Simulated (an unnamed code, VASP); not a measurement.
**Cd2HgTe3: VASP beside the unnamed code**

```
CELL_PARAMETERS angstrom
-2.19199 2.19199 9.29981
2.19199 -2.19199 9.29981
2.19199 2.19199 -9.29981
ATOMIC_POSITIONS crystal
Cd 0.66667 0.66667 0.00000
Cd 0.33333 0.33333 0.00000
Hg 0.00000 0.00000 0.00000
Te 0.58333 0.08333 0.50000
Te 0.25000 0.75000 0.50000
Te 0.91667 0.41667 0.50000
```

Alike in both runs: task single point; functional PBE; k mesh 6 × 6 × 6; occupations gaussian, width 0.1 eV; no spin polarisation.

|  | VASP | unnamed code |
| --- | --- | --- |
| version | VASP 6.6.1 | unnamed code |
| potentials or method | VASP PAW PBE potentials, release 64 (Cd, Hg, Te) | scalar-relativistic, plane waves, PAW |
| plane-wave cutoff (eV) | 520 | 420 |
| valence electrons in the cell | 54 | 108 |

VASP gave:

* gap on the k mesh at the Fermi level (eV): 0.61
* least direct gap on the mesh (eV): 0.61
* pressure (GPa): 11.7
* traceless stress, the component that is largest in VASP (GPa): -0.06
* rms of the force components (eV/Å): 0.060

**Question.** What did the unnamed code give for the same quantities?

**Answer.** gap on the k mesh at the Fermi level (eV): 0.60; least direct gap on the mesh (eV): 0.60; pressure (GPa): 11.5; traceless stress, the component that is largest in VASP (GPa): -0.06; rms of the force components (eV/Å): 0.060.

Atom by atom the forces differ by 0.001 eV/Å (rms over components). VASP's potentials hold 54 valence electrons a cell and the unnamed code's 108, so a difference there can come from the potentials and not from the codes.

Spin-orbit coupling is off throughout.

Cost of the runs:

- unnamed code: 53 s of wall time on 1 thread of an Intel Xeon at 2.5 GHz (Skylake/Cascade Lake), started by `dft run input.yaml --threads 1 --pin off --max-ram 2560MiB --backend cpu --events-out ev --progress --plain --runs-dir out`.

Each time is that of a single run on a host shared with other jobs, which can slow it. A time includes anything else that the run computed. The unnamed code was a development build. These times show the scale of the cost.
